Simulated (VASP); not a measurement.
Input of a VASP 6.6.1 run:

INCAR

```
SYSTEM = TmI4
ALGO = Normal
EDIFF = 1E-6
ENCUT = 500
GGA = PE
GGA_COMPAT = .False.
ISIF = 2
ISMEAR = 0
LASPH = .True.
LCHARG = .False.
LMAXMIX = 6
LREAL = .False.
LWAVE = .False.
NBANDS = 26
NELM = 200
PREC = Accurate
SIGMA = 0.2
```

File KPOINTS:

```
k-points
0
Gamma
  3 3 2
  0 0 0
```

The input POSCAR:

```
TmI4
1.0
    6.7212164866      0.0000000000      0.0000000000
   -3.3606082433      5.8207442217      0.0000000000
    0.0000000000      0.0000000000      5.8871699664
Tm I
1 4
Direct
    0.0000000000      0.0000000000      0.0000000000
    0.5000000000      0.0000000000      0.0000000000
    0.0000000000      0.5000000000      0.0000000000
    0.5000000000      0.5000000000      0.0000000000
    0.0000000000      0.0000000000      0.5000000000
```

Potentials or basis: VASP PAW PBE potentials, release 64 (Tm_3, I), 4f in core.

Command:

```console
$ cat potpaw_PBE.64/Tm_3/POTCAR potpaw_PBE.64/I/POTCAR > POTCAR
$ mpirun -np 1 vasp_std > vasp.out
```

Problem. Predict the band gap on the k mesh.

Solution. Zero (an odd number of electrons rules out a gap without spin polarisation).

Problem. What does it give for the pressure?

Solution. 0.7 GPa.

Stress tensor (GPa, compression positive):
```
0.83 0.00 0.00
0.00 0.83 0.00
0.00 0.00 0.45
```

Caveat: the k points lie up to 0.53 Å⁻¹ apart, too coarse for converged energies and pressures of a metal; spin-orbit coupling is left out, which moves the levels of the heavy elements; the 4f electrons are frozen in the core, so they carry no moment and show no levels; an odd number of electrons without spin polarisation forces a metal; a magnetic or distorted state may lie lower; the run has no spin polarisation. Spin polarisation is off, so any magnetic state and its effect on volume and gap are missing.

Run time: the PBE single point behind this (5 atoms in its input) took 34 s of wall time on one MPI rank of AMD EPYC 9R45 (Zen 5). The host was shared, so the time is rough.
